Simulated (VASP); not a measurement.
Crystal: Sr.

```
Sr
1.0
    -2.43500    2.43500    2.43500
     2.43500   -2.43500    2.43500
     2.43500    2.43500   -2.43500
Sr
1
Direct
  0.00000 0.00000 0.00000
```

This isn't the form of Sr at room conditions, which is fcc.

```yaml
Program: VASP 6.6.1
Task: relaxation of cell and atoms
Functional: PBEsol
Potentials_or_basis: VASP PAW PBE potentials, release 64 (Sr_sv)
Cutoff: 500 eV
k_mesh: 12 × 12 × 12
Occupations: gaussian, width 0.1 eV
Spin: no spin polarisation
```

At the start: pressure -1.3 GPa; volume 57.75 Å³/atom.

How do energy, volume and symmetry change on relaxing?

Over 4 steps the energy falls by 29.3 meV/atom and the volume is 50.96 Å³/atom (-11.8 %); space group Im-3m (No. 229, to 0.1 Å) before and after.

Step by step:
| step | energy change (eV) | largest force (eV/Å) | pressure (GPa) | volume (Å³) |
| --- | --- | --- | --- | --- |
| 1 | 0.0000 | 0.0000 | -1.26 | 57.75 |
| 2 | -0.0227 | 0.0000 | -0.67 | 54.04 |
| 3 | -0.0292 | 0.0000 | -0.09 | 51.34 |
| 4 | -0.0293 | 0.0000 | 0.00 | 50.96 |

Final structure:
```
CELL_PARAMETERS angstrom
-2.33557 2.33557 2.33557
2.33557 -2.33557 2.33557
2.33557 2.33557 -2.33557
ATOMIC_POSITIONS crystal
Sr 0.00000 0.00000 0.00000
```

Caveat: the PAW data sets were made with another functional, which shifts forces and pressure a little.

Time and hardware: the PBEsol cell relaxation behind this took 88 s of wall time on one MPI rank of Intel Xeon 8481C. Launch command: `mpirun -np 1 vasp_std > vasp.out`. The host was shared, so the time is rough.
